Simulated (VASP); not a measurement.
# ZnO in VASP: notebook

The runs below take ZnO through single point, with LDA.

Everything below comes from runs of VASP 6.6.1. Logs are shortened: lines on timing, memory, paths and dates and some standing lists are left out, and cuts for length are marked.

### 1 The cell of the first run

The cell holds a slab with vacuum, 2 atoms: a = 3.160 Å, b = 3.160 Å, c = 28.000 Å, α = 90.00°, β = 90.00°, γ = 120.00°.

### 2 Single point, LDA

INCAR reads:

```
SYSTEM = ZnO
  ALGO = Normal
  DIPOL = 0.5 0.5 0.500
  EDIFF = 1E-6
  ENCUT = 520
  GGA_COMPAT = .FALSE.
  IDIPOL = 3
  ISIF = 2
  ISMEAR = 0
  LASPH = .TRUE.
  LCHARG = .FALSE.
  LDIPOL = .TRUE.
  LREAL = .FALSE.
  LWAVE = .FALSE.
  NBANDS = 16
  NELM = 120
  NELMDL = -8
  PREC = Accurate
  SIGMA = 0.02
```

KPOINTS reads:

```
k-points
0
G
  12 12 1
  0 0 0
```

POSCAR reads:

```
ZnO
1.0
    3.1600000000      0.0000000000      0.0000000000
   -1.5800000000      2.7366402759      0.0000000000
    0.0000000000      0.0000000000     28.0000000000
Zn O
1 1
Direct
    0.3333333333      0.6666666667      0.5178571429
    0.6666666667      0.3333333333      0.4821428571
```

Potentials or basis: VASP PAW LDA potentials, release 64 (Zn, O).

Command:

```console
$ cat potpaw_LDA.64/Zn/POTCAR potpaw_LDA.64/O/POTCAR > POTCAR
$ mpirun -np 1 vasp_std > vasp.out
```

OUTCAR:

```text
SYSTEM = ZnO
   EDIFF = 1E-6
   ENCUT = 520
   ISIF = 2
   ISMEAR = 0
   LASPH = .TRUE.
   LREAL = .FALSE.
   NELM = 120
   NELMDL = -8
   PREC = Accurate

 ion  position               nearest neighbor table
   1  0.333  0.667  0.518-   2 2.08   2 2.08   2 2.08
   2  0.667  0.333  0.482-   1 2.08   1 2.08   1 2.08

  LATTYP: Found a hexagonal cell.
 ALAT       =     3.1600000000
 C/A-ratio  =     8.8607594937

  Lattice vectors:

 A1 = (   3.1600000000,   0.0000000000,   0.0000000000)
 A2 = (  -1.5800000000,   2.7366402759,   0.0000000000)
 A3 = (   0.0000000000,   0.0000000000,  28.0000000000)

Analysis of symmetry for initial positions (statically):
=====================================================================
 Subroutine PRICEL returns:
 Original cell was already a primitive cell.

 Routine SETGRP: Setting up the symmetry group for a
 hexagonal supercell.

 Subroutine GETGRP returns: Found  6 space group operations
 (whereof  6 operations were pure point group operations)
 out of a pool of 24 trial point group operations.

The static configuration has the point symmetry C_3v.

Analysis of symmetry for dynamics (positions and initial velocities):
=====================================================================
 Subroutine PRICEL returns:
 Original cell was already a primitive cell.

 Routine SETGRP: Setting up the symmetry group for a
 hexagonal supercell.

 Subroutine GETGRP returns: Found  6 space group operations
 (whereof  6 operations were pure point group operations)
 out of a pool of 24 trial point group operations.

The dynamic configuration has the point symmetry C_3v.

 Subroutine INISYM returns: Found  6 space group operations
 (whereof  6 operations are pure point group operations),
 and found     1 'primitive' translations

----------------------------------------------------------------------------------------

                                     Primitive cell

  volume of cell :     242.1379

  direct lattice vectors                    reciprocal lattice vectors
     3.160000000  0.000000000  0.000000000     0.316455696  0.182705781  0.000000000
    -1.580000000  2.736640276  0.000000000     0.000000000  0.365411563  0.000000000
     0.000000000  0.000000000 28.000000000     0.000000000  0.000000000  0.035714286

  length of vectors
     3.160000000  3.160000000 28.000000000     0.365411563  0.365411563  0.035714286

  position of ions in fractional coordinates (direct lattice)
     0.333333333  0.666666667  0.517857143
     0.666666667  0.333333333  0.482142857

  ion indices of the primitive-cell ions
   primitive index   ion index
                 1           1
                 2           2

----------------------------------------------------------------------------------------

 KPOINTS: k-points

Automatic generation of k-mesh.
 Grid dimensions read from file:
 generate k-points for:   12   12    1

 Generating k-lattice:

  Cartesian coordinates                     Fractional coordinates (reciprocal lattice)
     0.026371308  0.015225482  0.000000000     0.083333333  0.000000000  0.000000000
     0.000000000  0.030450964  0.000000000     0.000000000  0.083333333  0.000000000
     0.000000000  0.000000000  0.035714286     0.000000000  0.000000000  1.000000000

  Length of vectors
     0.030450964  0.030450964  0.035714286

  Shift w.r.t. Gamma in fractional coordinates (k-lattice)
     0.000000000  0.000000000  0.000000000

 Subroutine IBZKPT returns following result:
 ===========================================

 Found     19 irreducible k-points:

 Following reciprocal coordinates:
            Coordinates               Weight
  0.000000  0.000000  0.000000      1.000000
  0.083333  0.000000  0.000000      6.000000
  0.166667 -0.000000  0.000000      6.000000
  0.250000  0.000000  0.000000      6.000000
  0.333333  0.000000  0.000000      6.000000
  0.416667  0.000000  0.000000      6.000000
[... 11 lines left out ...]
  0.333333  0.250000  0.000000     12.000000
  0.333333  0.333333  0.000000      2.000000
   k-points           NKPTS =     19   k-points in BZ     NKDIM =     19   number of bands    NBANDS=     16
   number of dos      NEDOS =    301   number of ions     NIONS =      2
   total plane-waves  NPLWV = 120960
   dimension x,y,z NGX =    24 NGY =   24 NGZ =  210
   dimension x,y,z NGXF=    48 NGYF=   48 NGZF=  420
   ions per type =               1   1
   NGX,Y,Z   is equivalent  to a cutoff of  12.63, 12.63, 12.47 a.u.
   NGXF,Y,Z  is equivalent  to a cutoff of  25.25, 25.25, 24.94 a.u.
 SYSTEM =  ZnO
   PREC   = accura    normal or accurate (medium, high low for compatibility)
   ISTART =      0    job   : 0-new  1-cont  2-samecut
   ICHARG =      2    charge: 1-file 2-atom 10-const
   ISPIN  =      1    spin polarized calculation?
   LNONCOLLINEAR =      F non collinear calculations
   LSORBIT =      F    spin-orbit coupling
   LASPH  =      T    aspherical Exc in radial PAW
   ENCUT  =  520.0 eV  38.22 Ry    6.18 a.u.   5.88  5.88 52.06*2*pi/ulx,y,z
   NELM   =    120;   NELMIN=  2; NELMDL= -8     # of ELM steps
   EDIFF  = 0.1E-05   stopping-criterion for ELM
   LREAL  =      F    real-space projection
   EDIFFG = 0.1E-04   stopping-criterion for IOM
   NSW    =      0    number of steps for IOM
   IBRION =     -1    ionic relax: 0-MD 1-quasi-New 2-CG
   NFREE  =      0    steps in history (QN), initial steepest desc. (CG)
   ISIF   =      2    stress and relaxation
   ISYM   =      2    0-nonsym 1-usesym 2-fastsym
   POTIM  = 0.5000    time-step for ionic-motion
   TEBEG  =    0.0;   TEEND  =   0.0 temperature during run
   PSTRESS=    0.0 pullay stress
   NELECT =      18.0000    total number of electrons
   NUPDOWN=      -1.0000    fix difference up-down
   EMIN   =  10.00;   EMAX   =-10.00  energy-range for DOS
   EFERMI =   0.00;   METHOD = LEGACY
   ISMEAR =     0;   SIGMA  =   0.02  broadening in eV -4-tet -1-fermi 0-gaus
   EFERMI_NEDOS =   21; number of points for ismear=-14 and -15
   IALGO  =     38    algorithm
   IMIX   =      4    mixing-type and parameters
     AMIX     =   0.40;   BMIX     =  1.00
     AMIX_MAG =   1.60;   BMIX_MAG =  1.00
  volume/ion in A,a.u.               =     121.07       817.01
  Fermi-wavevector in a.u.,A,eV,Ry     =   0.688353  1.300799  6.446852  0.473830
  Thomas-Fermi vector in A             =   1.769129
   LORBIT       =      0    0 simple, 1 ext, 2 COOP (PROOUT), +10 PAW based schemes
   GGA     = CA    functional components
   LHFCALC =     F    Hartree Fock is set to
   AEXX    =    0.0000 exact exchange contribution
   IVDW    =     0    specifies the selected vdW correction
   LEPSILON=     F    determine dielectric tensor
   LRPA    =     F    only Hartree local field effects (RPA)
 non-spin polarized calculation
 Gauss-broadening in eV      SIGMA  =   0.02
  energy-cutoff  :      520.00
  volume of cell :      242.14
 maximum number of plane-waves:      6552
 NGX is ok and might be reduce to    24
   NGX = 11   NGY = 11   NGZ =105

 number of electron      17.9999975 magnetization

 dipolmoment           0.000000      0.000000     -0.239782 electrons x Angstroem

 Free energy of the ion-electron system (eV)
  ---------------------------------------------------
  ext. energy  EPLUGINS =         0.00000000
  ---------------------------------------------------
  free energy    TOTEN  =        -7.86684104 eV

  energy without entropy =       -7.86684104  energy(sigma->0) =       -7.86684104

 E-fermi :  -5.2503     XC(G=0):  -1.6991

 val. band max:       -5.3400093734   @ k =   0.0000   0.0000   0.0000
 cond. band min:      -5.1677553878   @ k =   0.0000   0.0000   0.0000
 fundamental gap:      0.1722539857
 Fermi energy:        -5.2503231049

 k-point     1 :       0.0000    0.0000    0.0000
  band No.  band energies     occupation
      1     -21.6455      2.00000
      2     -11.2764      2.00000
      3     -11.1996      2.00000
      4     -11.1996      2.00000
      5     -10.7901      2.00000
      6     -10.7901      2.00000
[... 8 lines left out ...]
     15       1.6363      0.00000
     16       2.8568      0.00000

 k-point     2 :       0.0833    0.0000    0.0000
  band No.  band energies     occupation
      1     -21.6132      2.00000
      2     -11.2631      2.00000
      3     -11.1950      2.00000
      4     -11.1818      2.00000
      5     -10.8061      2.00000
      6     -10.7889      2.00000
[... 8 lines left out ...]
     15       1.8045      0.00000
     16       2.9864      0.00000

 k-point     3 :       0.1667   -0.0000    0.0000
  band No.  band energies     occupation
      1     -21.5237      2.00000
      2     -11.2625      2.00000
      3     -11.1398      2.00000
      4     -11.1386      2.00000
      5     -10.8432      2.00000
      6     -10.7784      2.00000
[... 8 lines left out ...]
     15       2.2868      0.00000
     16       3.3610      0.00000

 k-point     4 :       0.2500    0.0000    0.0000
  band No.  band energies     occupation
      1     -21.3987      2.00000
      2     -11.2736      2.00000
      3     -11.0969      2.00000
      4     -11.0366      2.00000
      5     -10.8762      2.00000
      6     -10.7419      2.00000
[... 8 lines left out ...]
     15       2.7832      0.00000
     16       3.3291      0.00000
[... 229 lines left out ...]
 k-point    17 :       0.2500    0.2500    0.0000
  band No.  band energies     occupation
      1     -21.1420      2.00000
      2     -11.2248      2.00000
      3     -10.9691      2.00000
      4     -10.9360      2.00000
      5     -10.8459      2.00000
      6     -10.5999      2.00000
[... 8 lines left out ...]
     15       3.2726      0.00000
     16       4.3721      0.00000

 k-point    18 :       0.3333    0.2500    0.0000
  band No.  band energies     occupation
      1     -21.0943      2.00000
      2     -11.2478      2.00000
      3     -10.9784      2.00000
      4     -10.8488      2.00000
      5     -10.7898      2.00000
      6     -10.5785      2.00000
[... 8 lines left out ...]
     15       4.5196      0.00000
     16       4.7099      0.00000

 k-point    19 :       0.3333    0.3333    0.0000
  band No.  band energies     occupation
      1     -21.0772      2.00000
      2     -11.2610      2.00000
      3     -10.9351      2.00000
      4     -10.8389      2.00000
      5     -10.7932      2.00000
      6     -10.5609      2.00000
[... 8 lines left out ...]
     15       4.7806      0.00000
     16       5.0912      0.00000

------------------------ aborting loop because EDIFF is reached ----------------------------------------

 vacuum level on the upper side and lower side of the slab       (xc-potential included)        -2.469         2.453

  FORCE on cell =-STRESS in cart. coord.  units (eV):
  Direction    XX          YY          ZZ          XY          YZ          ZX
  --------------------------------------------------------------------------------------
  -------------------------------------------------------------------------------------
  Total       -2.6020167     -2.6020167     -4.3870671     -0.0000000     -0.0000000      0.0000000
  in kB      -17.2170142    -17.2170142    -29.0283286     -0.0000000     -0.0000000      0.0000000
  external PRESSURE =     -21.1541190 kB  Pullay stress =       0.0000000 kB

 VOLUME and BASIS-vectors are now :
 -----------------------------------------------------------------------------
  energy-cutoff  :      520.00
  volume of cell :      242.14
      direct lattice vectors                 reciprocal lattice vectors
     3.160000000  0.000000000  0.000000000     0.316455696  0.182705781  0.000000000
    -1.580000000  2.736640276  0.000000000     0.000000000  0.365411563  0.000000000
     0.000000000  0.000000000 28.000000000     0.000000000  0.000000000  0.035714286

 POSITION                                       TOTAL-FORCE (eV/Angst)
 -----------------------------------------------------------------------------------
     -0.00000      1.82443     14.50000        -0.000000      0.000000     -4.389361
      1.58000      0.91221     13.50000         0.000000     -0.000000      4.389361
 -----------------------------------------------------------------------------------
    total drift:                               -0.000000      0.000000     -0.000020

  FREE ENERGIE OF THE ION-ELECTRON SYSTEM (eV)
  ---------------------------------------------------
  free  energy   TOTEN  =        -7.8668410372 eV

  energy  without entropy=       -7.8668410372  energy(sigma->0) =       -7.86684104

 vacuum level on the upper side and lower side of the slab        -1.849         3.168
```

It used 90 s of CPU time on 1 thread of Intel(R) Xeon(R) Processor (Emerald Rapids), on a shared host.

What came out:

```
Free energy            : -7.8668 eV
Largest force          : 4.389 eV/Å
Band gap on the k mesh : 0.17 eV
```

Forces on the atoms (eV/Å):
```
Zn   0.000  0.000 -4.389
O    0.000  0.000  4.389
```

Caveat: semilocal functionals underestimate gaps, and a narrow one can read as zero.

### 3 Single point, LDA

This run uses another cell than the first one.

INCAR reads:

```
PREC     = Accurate       # precision mode
ENCUT    = 520            # plane-wave cutoff, eV
EDIFF    = 1E-6           # SCF threshold, eV
ISMEAR   = 0              # smearing method
SIGMA    = 0.02           # smearing width, eV
LREAL    = F              # projectors in reciprocal space
LASPH    = T              # aspherical terms in the spheres
NELM     = 120            # most SCF steps
ALGO     = Normal         # electronic algorithm
ISIF     = 2              # what is computed and relaxed
LWAVE    = F              # write WAVECAR
LCHARG   = F              # write CHGCAR
LDIPOL   = T            
IDIPOL   = 3            
DIPOL    = 0.5 0.5 0.500
NBANDS   = 16             # bands
GGA_COMPAT= F            
NELMDL   = -8
```

KPOINTS reads:

```
Automatic mesh
0
Gamma
  12 12 1
```

POSCAR reads:

```
ZnO
1.0
    3.2430000000      0.0000000000      0.0000000000
   -1.6215000000      2.8085203845      0.0000000000
    0.0000000000      0.0000000000     28.0000000000
Zn O
1 1
Direct
    0.3333333333      0.6666666667      0.5153035714
    0.6666666667      0.3333333333      0.4846964286
```

Potentials or basis: VASP PAW LDA potentials, release 64 (Zn, O).

Command:

```console
$ cat potpaw_LDA.64/Zn/POTCAR potpaw_LDA.64/O/POTCAR > POTCAR
$ mpirun -np 1 vasp_std > vasp.out
```

Wall time 2.4 min (1 thread of Intel Xeon (Emerald Rapids), shared host); peak memory 0.3 GiB.

Results (log left out):

| Property | Result |
| --- | --- |
| Free energy | -8.3065 eV |
| Largest force | 3.852 eV/Å |
| Band gap on the k mesh | 0.71 eV |

Forces on the atoms (eV/Å):
```
Zn   0.000  0.000 -3.852
O    0.000  0.000  3.852
```

Levels at points of the mesh, in eV from the valence-band top:
```
           k point  band 6  band 7  band 8  band 9  band 10  band 11  band 12  band 13
(0.00, 0.00, 0.00)   -5.12   -3.10    0.00    0.00     0.71     3.70     4.24     5.09
(0.50, 0.00, 0.00)   -4.94   -3.51   -1.24   -0.85     2.89     4.87     8.29     8.50
```

Caveat: semilocal functionals underestimate gaps, and a narrow one can read as zero.

### 4 Single point, LDA

This run uses another cell than the first one.

INCAR reads:

```
SYSTEM = ZnO
  ALGO = Normal
  DIPOL = 0.5 0.5 0.500
  EDIFF = 1E-6
  ENCUT = 520
  GGA_COMPAT = .FALSE.
  IDIPOL = 3
  ISIF = 2
  ISMEAR = 0
  LASPH = .TRUE.
  LCHARG = .TRUE.
  LDIPOL = .TRUE.
  LELF = .TRUE.
  LREAL = .FALSE.
  LVACPOTAV = .TRUE.
  LVHAR = .TRUE.
  LWAVE = .FALSE.
  NBANDS = 16
  NELM = 120
  NELMDL = -8
  PREC = Accurate
  SIGMA = 0.02
```

KPOINTS reads:

```
k-points
0
G
  12 12 1
  0 0 0
```

POSCAR reads:

```
ZnO
1.0
    3.2010000000      0.0000000000      0.0000000000
   -1.6005000000      2.7721473175      0.0000000000
    0.0000000000      0.0000000000     28.0000000000
Zn O
1 1
Direct
    0.3333333333      0.6666666667      0.5153035714
    0.6666666667      0.3333333333      0.4846964286
```

Command:

```console
$ cat potpaw_LDA.64/Zn/POTCAR potpaw_LDA.64/O/POTCAR > POTCAR
$ mpirun -np 1 vasp_std > vasp.out
```

Wall time 2.2 min (1 thread of Intel Xeon 8481C, shared host); peak memory 0.3 GiB.

The run converged. Its results:

| Quantity | Value |
| --- | --- |
| Free energy | -8.3848 eV |
| Largest force | 3.795 eV/Å |
| Band gap on the k mesh | 0.64 eV |

Forces in eV/Å, atoms in the order of the input:
```
Zn   0.000  0.000 -3.795
O    0.000  0.000  3.795
```

Levels at points of the mesh, in eV from the valence-band top:
```
           k point  band 6  band 7  band 8  band 9  band 10  band 11  band 12  band 13
(0.00, 0.00, 0.00)   -5.16   -3.23    0.00    0.00     0.64     3.64     4.16     5.04
(0.50, 0.00, 0.00)   -4.97   -3.63   -1.33   -0.88     2.90     4.87     8.37     8.53
```

Caveat: semilocal functionals underestimate gaps, and a narrow one can read as zero.

### 5 The runs side by side

```csv
cell,gap on the mesh (eV),largest force (eV/Å)
"a = 3.160, b = 3.160, c = 28.000 Å, angles 90.0, 90.0, 120.0°, 2 atoms, atomic positions A",0.17,4.39
"a = 3.243, b = 3.243, c = 28.000 Å, angles 90.0, 90.0, 120.0°, 2 atoms, atomic positions B",0.71,3.85
"a = 3.201, b = 3.201, c = 28.000 Å, angles 90.0, 90.0, 120.0°, 2 atoms, atomic positions B",0.64,3.80
```

Alike in all rows: task single point; level LDA; potentials or basis VASP PAW LDA potentials, release 64 (Zn, O); no spin polarisation; k mesh 12 × 12 × 1; cutoff (eV) 520; smearing gaussian 0.02 eV.

Caveats: semilocal functionals underestimate gaps, and a narrow one can read as zero.

Absolute energies hang on the potentials; compare differences alone.
